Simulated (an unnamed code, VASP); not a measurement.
**CaO in VASP and in the unnamed code**

File INCAR:

```
ALGO     = Normal         # electronic algorithm
EDIFF    = 1E-6           # SCF threshold, eV
EDIFFG   = -0.01          # ionic threshold
ENCUT    = 600            # plane-wave cutoff, eV
GGA      = PS             # functional
IBRION   = 2              # ionic algorithm
ISIF     = 3              # what is computed and relaxed
ISMEAR   = -1             # smearing method
IVDW     = 12             # dispersion correction
LASPH    = T              # aspherical terms in the spheres
LCHARG   = F              # write CHGCAR
LREAL    = F              # projectors in reciprocal space
LWAVE    = F              # write WAVECAR
NELM     = 80             # most SCF steps
NSW      = 60             # ionic steps
PREC     = Accurate       # precision mode
SIGMA    = 0.05           # smearing width, eV
```

Contents of KPOINTS:

```
k-points
0
Gamma
  10 10 10
```

POSCAR

```
CaO
1.0
    0.0000000000      2.4035556960      2.4035556960
    2.4035556960      0.0000000000      2.4035556960
    2.4035556960      2.4035556960      0.0000000000
Ca O
1 1
Direct
    0.0000000000      0.0000000000      0.0000000000
    0.5000000000      0.5000000000      0.5000000000
```

The input input.yaml:

```yaml
crystal:
  lattice:
    - [0.0, 2.403555696, 2.403555696]
    - [2.403555696, 0.0, 2.403555696]
    - [2.403555696, 2.403555696, 0.0]
  atoms:
    - { symbol: Ca, position: [0.0, 0.0, 0.0] }
    - { symbol: O, position: [0.5, 0.5, 0.5] }
hamiltonian:
  xc: pbesol
  pseudopotentials: { kind: paw }
  dispersion: d3bj
kpoints:
  mp_grid: { grid: [10, 10, 10] }
scf:
  occupations: { method: fermi_dirac, width: 0.05 }
output:
  forces: true
  stress: true
  eigenvalues: true
relax:
  f_tol: 0.01
  max_steps: 40
  cell: { stress_tol: 0.05 }
```

Alike in both runs: task relaxation of cell and atoms; functional PBEsol; dispersion D3(BJ); k mesh 10 × 10 × 10; occupations fermi-dirac, width 0.05 eV; no spin polarisation.

```csv
,VASP,unnamed code
version,VASP 6.6.1,unnamed code
potentials or method,"VASP PAW PBE potentials, release 64 (Ca_sv, O)",unnamed-code PAW
plane-wave cutoff (eV),600,420
valence electrons in the cell,16,16
```

|  | VASP | unnamed code | unnamed code less VASP |
| --- | --- | --- | --- |
| gap on the k mesh at the Fermi level, each at its own relaxed structure (eV) | 3.51 | 3.53 | +0.019 |
| relaxed volume (Å³/atom) | 13.23 | 13.16 | -0.065 |
| relaxed length of the cell vector where the two differ most in proportion (Å) | 3.345 | 3.339 | -0.0055 |

VASP's potentials were made for PBE, not for PBEsol.

Noted on the unnamed code's run: the plane-wave basis is chosen anew once the cell has moved, so the energies of steps on either side of that aren't comparable.

Time and hardware:

- unnamed code: 7.9 s of wall time on 1 thread of an Intel Xeon at 2.3 GHz, started by `dft run input.yaml --threads 1 --pin off --max-ram 3584MiB --backend cpu --events-out ev --progress --plain --runs-dir out`.

Each run was timed once on a shared host, so it is rough. The unnamed code's time covers its whole relaxation, of 7 steps. The unnamed code was a development build.
